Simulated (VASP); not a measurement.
# CoSi8Ni3 (Pm-3m) in VASP: relaxation of cell and atoms with PBE

Aim: the relaxation of cell and atoms of CoSi8Ni3 with PBE.

Program: VASP 6.6.1. These are calculated values, not measurements. Logs are shortened: lines on timing, memory, paths and dates and some standing lists are left out, and cuts for length are marked.

**1. The cell of the first run**

The structure is cubic, space group Pm-3m (No. 221). The conventional cell has a = 5.453 Å, b = 5.453 Å, c = 5.453 Å, α = 90.00°, β = 90.00°, γ = 90.00°. Co (site symmetry m-3m) has 8 Si at 2.36 Å within 3.1 Å. Within 3.1 Å of Si (site symmetry 3m) lie 1 Co at 2.36 Å and 3 Ni at 2.36 Å and 6 Si at 2.73 Å. Within 3.1 Å of Ni (site symmetry 4/mmm) lie 8 Si at 2.36 Å.

**2. Relaxation of cell and atoms, PBE**

Contents of INCAR:

```
ALGO     = Normal         # electronic algorithm
EDIFF    = 1E-7           # SCF threshold, eV
EDIFFG   = -0.01          # ionic threshold
ENCUT    = 600            # plane-wave cutoff, eV
GGA      = PE             # functional
IBRION   = 2              # ionic algorithm
ISIF     = 3              # what is computed and relaxed
ISMEAR   = 0              # smearing method
LASPH    = T              # aspherical terms in the spheres
LCHARG   = F              # write CHGCAR
LREAL    = F              # projectors in reciprocal space
LWAVE    = F              # write WAVECAR
NELM     = 100            # most SCF steps
NSW      = 100            # ionic steps
PREC     = Accurate       # precision mode
SIGMA    = 0.1            # smearing width, eV
```

Contents of KPOINTS:

```
k-points
0
Gamma
  8 8 8
```

Contents of POSCAR:

```
CoSi8Ni3
1.0
    5.4533193600      0.0000000000      0.0000000000
    0.0000000000      5.4533193600      0.0000000000
    0.0000000000      0.0000000000      5.4533193600
Co Si Ni
1 8 3
Direct
    0.5000000000      0.5000000000      0.5000000000
    0.7500000000      0.2500000000      0.2500000000
    0.2500000000      0.2500000000      0.7500000000
    0.7500000000      0.7500000000      0.7500000000
    0.2500000000      0.7500000000      0.2500000000
    0.2500000000      0.7500000000      0.7500000000
    0.7500000000      0.7500000000      0.2500000000
    0.2500000000      0.2500000000      0.2500000000
    0.7500000000      0.2500000000      0.7500000000
    0.5000000000      0.0000000000      0.0000000000
    0.0000000000      0.0000000000      0.5000000000
    0.0000000000      0.5000000000      0.0000000000
```

Potentials or basis: VASP PAW PBE potentials, release 64 (Co, Si, Ni).

Launch:

```
$ cat potpaw_PBE.64/Co/POTCAR potpaw_PBE.64/Si/POTCAR potpaw_PBE.64/Ni/POTCAR > POTCAR
$ mpirun -np 1 vasp_std > vasp.out
```

OUTCAR:

```text
EDIFF = 1E-7
   EDIFFG = -0.01
   ENCUT = 600
   GGA = PE
   IBRION = 2
   ISIF = 3
   ISMEAR = 0
   LASPH = T
   LREAL = F
   NELM = 100
   NSW = 100
   PREC = Accurate

 ion  position               nearest neighbor table
   1  0.500  0.500  0.500-   2 2.36   3 2.36   4 2.36   5 2.36   6 2.36   7 2.36   8 2.36   9 2.36

   2  0.750  0.250  0.250-   1 2.36  10 2.36  11 2.36  12 2.36   7 2.73   8 2.73   9 2.73   9 2.73
                             7 2.73   8 2.73
   3  0.250  0.250  0.750-   1 2.36  10 2.36  11 2.36  12 2.36   6 2.73   8 2.73   9 2.73   8 2.73
                             6 2.73   9 2.73
   4  0.750  0.750  0.750-   1 2.36  10 2.36  11 2.36  12 2.36   6 2.73   7 2.73   9 2.73   7 2.73
                             9 2.73   6 2.73
   5  0.250  0.750  0.250-   1 2.36  10 2.36  11 2.36  12 2.36   6 2.73   7 2.73   8 2.73   6 2.73
                             8 2.73   7 2.73
   6  0.250  0.750  0.750-   1 2.36  10 2.36  11 2.36  12 2.36   3 2.73   4 2.73   5 2.73   5 2.73
                             3 2.73   4 2.73
   7  0.750  0.750  0.250-   1 2.36  10 2.36  11 2.36  12 2.36   2 2.73   4 2.73   5 2.73   4 2.73
                             2 2.73   5 2.73
   8  0.250  0.250  0.250-   1 2.36  10 2.36  11 2.36  12 2.36   2 2.73   3 2.73   5 2.73   3 2.73
                             5 2.73   2 2.73
   9  0.750  0.250  0.750-   1 2.36  10 2.36  11 2.36  12 2.36   2 2.73   3 2.73   4 2.73   2 2.73
                             4 2.73   3 2.73
  10  0.500  0.000  0.000-   2 2.36   3 2.36   4 2.36   5 2.36   6 2.36   7 2.36   8 2.36   9 2.36

  11  0.000  0.000  0.500-   2 2.36   3 2.36   4 2.36   5 2.36   6 2.36   7 2.36   8 2.36   9 2.36

  12  0.000  0.500  0.000-   2 2.36   3 2.36   4 2.36   5 2.36   6 2.36   7 2.36   8 2.36   9 2.36

  LATTYP: Found a simple cubic cell.
 ALAT       =     5.4533193600

  Lattice vectors:

 A1 = (   5.4533193600,   0.0000000000,   0.0000000000)
 A2 = (   0.0000000000,   5.4533193600,   0.0000000000)
 A3 = (   0.0000000000,   0.0000000000,   5.4533193600)

Analysis of symmetry for initial positions (statically):
=====================================================================
 Subroutine PRICEL returns:
 Original cell was already a primitive cell.

 Routine SETGRP: Setting up the symmetry group for a
 simple cubic supercell.

 Subroutine GETGRP returns: Found 48 space group operations
 (whereof 48 operations were pure point group operations)
 out of a pool of 48 trial point group operations.

The static configuration has the point symmetry O_h .

Analysis of symmetry for dynamics (positions and initial velocities):
=====================================================================
 Subroutine PRICEL returns:
 Original cell was already a primitive cell.

 Routine SETGRP: Setting up the symmetry group for a
 simple cubic supercell.

 Subroutine GETGRP returns: Found 48 space group operations
 (whereof 48 operations were pure point group operations)
 out of a pool of 48 trial point group operations.

The dynamic configuration has the point symmetry O_h .

 Subroutine INISYM returns: Found 48 space group operations
 (whereof 48 operations are pure point group operations),
 and found     1 'primitive' translations

----------------------------------------------------------------------------------------

                                     Primitive cell

  volume of cell :     162.1746

  direct lattice vectors                    reciprocal lattice vectors
     5.453319360  0.000000000  0.000000000     0.183374553  0.000000000  0.000000000
     0.000000000  5.453319360  0.000000000     0.000000000  0.183374553  0.000000000
     0.000000000  0.000000000  5.453319360     0.000000000  0.000000000  0.183374553

  length of vectors
     5.453319360  5.453319360  5.453319360     0.183374553  0.183374553  0.183374553

  position of ions in fractional coordinates (direct lattice)
     0.500000000  0.500000000  0.500000000
     0.750000000  0.250000000  0.250000000
     0.250000000  0.250000000  0.750000000
     0.750000000  0.750000000  0.750000000
     0.250000000  0.750000000  0.250000000
     0.250000000  0.750000000  0.750000000
     0.750000000  0.750000000  0.250000000
     0.250000000  0.250000000  0.250000000
     0.750000000  0.250000000  0.750000000
     0.500000000  0.000000000  0.000000000
     0.000000000  0.000000000  0.500000000
     0.000000000  0.500000000  0.000000000

  ion indices of the primitive-cell ions
   primitive index   ion index
                 1           1
                 2           2
                 3           3
                 4           4
                 5           5
                 6           6
                 7           7
                 8           8
                 9           9
                10          10
                11          11
                12          12

----------------------------------------------------------------------------------------

 KPOINTS: k-points

Automatic generation of k-mesh.
 Grid dimensions read from file:
 generate k-points for:    8    8    8

 Generating k-lattice:

  Cartesian coordinates                     Fractional coordinates (reciprocal lattice)
     0.022921819  0.000000000  0.000000000     0.125000000  0.000000000  0.000000000
     0.000000000  0.022921819  0.000000000     0.000000000  0.125000000  0.000000000
     0.000000000  0.000000000  0.022921819     0.000000000  0.000000000  0.125000000

  Length of vectors
     0.022921819  0.022921819  0.022921819

  Shift w.r.t. Gamma in fractional coordinates (k-lattice)
     0.000000000  0.000000000  0.000000000

 Subroutine IBZKPT returns following result:
 ===========================================

 Found     35 irreducible k-points:

 Following reciprocal coordinates:
            Coordinates               Weight
  0.000000  0.000000  0.000000      1.000000
  0.125000  0.000000  0.000000      6.000000
  0.250000  0.000000  0.000000      6.000000
  0.375000  0.000000  0.000000      6.000000
  0.500000  0.000000  0.000000      3.000000
  0.125000  0.125000  0.000000     12.000000
[... 16 lines left out ...]
  0.375000  0.375000  0.125000     24.000000
  0.500000  0.375000  0.125000     24.000000
 [... further k-points ...]
   k-points           NKPTS =     35   k-points in BZ     NKDIM =     35   number of bands    NBANDS=     42
   number of dos      NEDOS =    301   number of ions     NIONS =     12
   total plane-waves  NPLWV = 110592
   dimension x,y,z NGX =    48 NGY =   48 NGZ =   48
   dimension x,y,z NGXF=    96 NGYF=   96 NGZF=   96
   ions per type =               1   8   3
   NGX,Y,Z   is equivalent  to a cutoff of  14.63, 14.63, 14.63 a.u.
   NGXF,Y,Z  is equivalent  to a cutoff of  29.27, 29.27, 29.27 a.u.
 SYSTEM =  unknown system
   PREC   = accura    normal or accurate (medium, high low for compatibility)
   ISTART =      0    job   : 0-new  1-cont  2-samecut
   ICHARG =      2    charge: 1-file 2-atom 10-const
   ISPIN  =      1    spin polarized calculation?
   LNONCOLLINEAR =      F non collinear calculations
   LSORBIT =      F    spin-orbit coupling
   LASPH  =      T    aspherical Exc in radial PAW
   ENCUT  =  600.0 eV  44.10 Ry    6.64 a.u.  10.89 10.89 10.89*2*pi/ulx,y,z
   NELM   =    100;   NELMIN=  2; NELMDL= -5     # of ELM steps
   EDIFF  = 0.1E-06   stopping-criterion for ELM
   LREAL  =      F    real-space projection
   EDIFFG = -.1E-01   stopping-criterion for IOM
   NSW    =    100    number of steps for IOM
   IBRION =      2    ionic relax: 0-MD 1-quasi-New 2-CG
   NFREE  =      1    steps in history (QN), initial steepest desc. (CG)
   ISIF   =      3    stress and relaxation
   ISYM   =      2    0-nonsym 1-usesym 2-fastsym
   POTIM  = 0.5000    time-step for ionic-motion
   TEBEG  =    0.0;   TEEND  =   0.0 temperature during run
   PSTRESS=    0.0 pullay stress
   NELECT =      71.0000    total number of electrons
   NUPDOWN=      -1.0000    fix difference up-down
   EMIN   =  10.00;   EMAX   =-10.00  energy-range for DOS
   EFERMI =   0.00;   METHOD = LEGACY
   ISMEAR =     0;   SIGMA  =   0.10  broadening in eV -4-tet -1-fermi 0-gaus
   EFERMI_NEDOS =   21; number of points for ismear=-14 and -15
   IALGO  =     38    algorithm
   IMIX   =      4    mixing-type and parameters
     AMIX     =   0.40;   BMIX     =  1.00
     AMIX_MAG =   1.60;   BMIX_MAG =  1.00
  volume/ion in A,a.u.               =      13.51        91.20
  Fermi-wavevector in a.u.,A,eV,Ry     =   1.243083  2.349086 21.024465  1.545255
  Thomas-Fermi vector in A             =   2.377409
   LORBIT       =      0    0 simple, 1 ext, 2 COOP (PROOUT), +10 PAW based schemes
   GGA     = PE    functional components
   LHFCALC =     F    Hartree Fock is set to
   AEXX    =    0.0000 exact exchange contribution
   IVDW    =     0    specifies the selected vdW correction
   LEPSILON=     F    determine dielectric tensor
   LRPA    =     F    only Hartree local field effects (RPA)
 conjugate gradient relaxation of ions
 non-spin polarized calculation
 Gauss-broadening in eV      SIGMA  =   0.10
  energy-cutoff  :      600.00
  volume of cell :      162.17
 maximum number of plane-waves:      5452
 NGX is ok and might be reduce to    48
   NGX = 21   NGY = 21   NGZ = 21

--------------------------------------- Ionic step        1  -------------------------------------------

 number of electron      71.0000042 magnetization

 Free energy of the ion-electron system (eV)
  ---------------------------------------------------
  ext. energy  EPLUGINS =         0.00000000
  ---------------------------------------------------
  free energy    TOTEN  =       -71.64937884 eV

  energy without entropy =      -71.63308188  energy(sigma->0) =      -71.64123036

 E-fermi :   9.9868     XC(G=0): -11.4762

 val. band max:        9.9438528364   @ k =   0.5000   0.1250   0.0000
 cond. band min:       9.9948928982   @ k =   0.3750   0.1250   0.0000
 fundamental gap:      0.0510400619
 Fermi energy:         9.9868425721

 k-point     1 :       0.0000    0.0000    0.0000
  band No.  band energies     occupation
      1      -3.4875      2.00000
      2       0.3933      2.00000
      3       0.3933      2.00000
      4       0.3933      2.00000
      5       2.2482      2.00000
      6       2.2482      2.00000
[... 1252 lines left out ...]
  energy  without entropy=      -71.6974750047  energy(sigma->0) =      -71.70691019

--------------------------------------- Ionic step        5  -------------------------------------------

 number of electron      71.0000017 magnetization

 Free energy of the ion-electron system (eV)
  ---------------------------------------------------
  ext. energy  EPLUGINS =         0.00000000
  ---------------------------------------------------
  free energy    TOTEN  =       -71.71645293 eV

  energy without entropy =      -71.69757885  energy(sigma->0) =      -71.70701589

 E-fermi :  10.3756     XC(G=0): -11.5886

 val. band max:       10.3343222162   @ k =   0.1250   0.0000   0.0000
 cond. band min:      10.3919197465   @ k =   0.5000   0.1250   0.0000
 fundamental gap:      0.0575975304
 Fermi energy:        10.3756361770

 k-point     1 :       0.0000    0.0000    0.0000
  band No.  band energies     occupation
      1      -3.3556      2.00000
      2       0.6228      2.00000
      3       0.6228      2.00000
      4       0.6228      2.00000
      5       2.4176      2.00000
      6       2.4176      2.00000
[... 1110 lines left out ...]
  FREE ENERGIE OF THE ION-ELECTRON SYSTEM (eV)
  ---------------------------------------------------
  free  energy   TOTEN  =       -71.7164529331 eV

  energy  without entropy=      -71.6975788534  energy(sigma->0) =      -71.70701589

 reached required accuracy - stopping structural energy minimisation
```

Run time: 11 min. Hardware: 1 thread of Intel Xeon 6975P-C (Granite Rapids), shared host; peak memory 0.52 GiB.

What came out:

```yaml
Free_energy: -71.7165 eV
Relaxed_volume: 13.18 Å³/atom
Relaxed_cell: a = 5.409 Å, b = 5.409 Å, c = 5.409 Å, α = 90.00°, β = 90.00°, γ = 90.00°
Space_group_after_relaxing_to_0.1_Å: Pm-3m (No. 221)
Energy_gained_by_relaxing: 5.6 meV/atom
Ionic_steps: 5
Pressure_after_relaxing: 0.1 GPa
Band_gap_on_the_k_mesh: zero (an odd number of electrons rules out a gap without spin polarisation)
```

Step by step:
```csv
step,energy change (eV),largest force (eV/Å),pressure (GPa),volume (Å³)
1,0.0000,0.3077,-3.48,162.17
2,-0.0417,0.0564,2.80,155.39
3,-0.0609,0.1556,0.45,157.77
4,-0.0670,0.0190,0.10,158.15
5,-0.0671,0.0026,0.06,158.21
```

Final structure:
```xyz
12
Lattice="5.4086 0.0000 0.0000 0.0000 5.4086 0.0000 0.0000 0.0000 5.4086" Properties=species:S:1:pos:R:3 pbc="T T T"
Co    2.7043    2.7043    2.7043
Si    4.0457    1.3628    1.3628
Si    1.3628    1.3628    4.0457
Si    4.0457    4.0457    4.0457
Si    1.3628    4.0457    1.3628
Si    1.3628    4.0457    4.0457
Si    4.0457    4.0457    1.3628
Si    1.3628    1.3628    1.3628
Si    4.0457    1.3628    4.0457
Ni    2.7043    0.0000    0.0000
Ni    0.0000    0.0000    2.7043
Ni    0.0000    2.7043    0.0000
```

Levels at points of the mesh, in eV from the Fermi level:
| k point | band 34 | band 35 | band 36 | band 37 | band 38 | band 39 |
| --- | --- | --- | --- | --- | --- | --- |
| (0.00, 0.00, 0.00) | -0.25 | -0.11 | -0.11 | -0.11 | 1.65 | 1.65 |
| (0.50, 0.00, 0.00) | -1.39 | -1.39 | -1.32 | -0.36 | 0.10 | 2.08 |
| (0.50, 0.50, 0.00) | -1.04 | -1.01 | -0.62 | 1.07 | 1.07 | 1.33 |
| (0.50, 0.50, 0.50) | -1.26 | -1.24 | -1.24 | 1.80 | 1.80 | 1.80 |

Caveat: the run has no spin polarisation. Spin polarisation is off, so any magnetic state and its effect on volume and gap are missing.

The gap in the log of VASP goes by the Fermi energy; the results here count the filled bands.